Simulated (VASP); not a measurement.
Set up this calculation in VASP 6.6.1, as the native input.

* Task: single point
* Functional: revPBE
* Potentials or basis: VASP PAW PBE potentials, release 64 (F)
* Cutoff: 520 eV
* k mesh: 1 × 1 × 1
* Occupations: fermi-dirac, width 0.01 eV
* Spin: no spin polarisation
* Dipole correction: no
* Further INCAR settings: ALGO = Normal; EDIFF = 1e-06; NBANDS = 14

The structure of F2 lies in POSCAR:

```
F
1.0
   12.0000000000      0.0000000000      0.0000000000
    0.0000000000     12.3000000000      0.0000000000
    0.0000000000      0.0000000000     12.6000000000
F
2
Direct
    0.5000000000      0.5000000000      0.4435904758
    0.5000000000      0.5000000000      0.5564095242
```

These files were run (other wordings do the same):

INCAR

```
SYSTEM = F
ALGO     = Normal         ! electronic algorithm
EDIFF    = 1E-6           ! SCF threshold, eV
ENCUT    = 520            ! plane-wave cutoff, eV
GGA      = RE             ! functional
ISIF     = 2              ! what is computed and relaxed
ISMEAR   = -1             ! smearing method
LASPH    = .TRUE.         ! aspherical terms in the spheres
LCHARG   = .TRUE.         ! write CHGCAR
LELF     = .TRUE.         ! ELF
LREAL    = .FALSE.        ! projectors in reciprocal space
LVHAR    = .TRUE.       
LWAVE    = .FALSE.        ! write WAVECAR
NBANDS   = 14             ! bands
NELM     = 60             ! most SCF steps
PREC     = Accurate       ! precision mode
SIGMA    = 0.01           ! smearing width, eV
```

KPOINTS

```
k-points
0
G
  1 1 1
  0 0 0
```

Potentials or basis: VASP PAW PBE potentials, release 64 (F).

The run is started by

```console
$ cat potpaw_PBE.64/F/POTCAR > POTCAR
$ mpirun -np 1 vasp_gam > vasp.out
```

Results of the run:

* Largest force: 0.344 eV/Å
* Gap between the frontier levels: 3.50 eV

Caveat: the PAW data sets were made with another functional, which shifts forces and pressure a little.

It took 110 s on 1 thread of Intel Xeon 6975P-C, with other jobs on the host, peak memory 1.3 GiB.
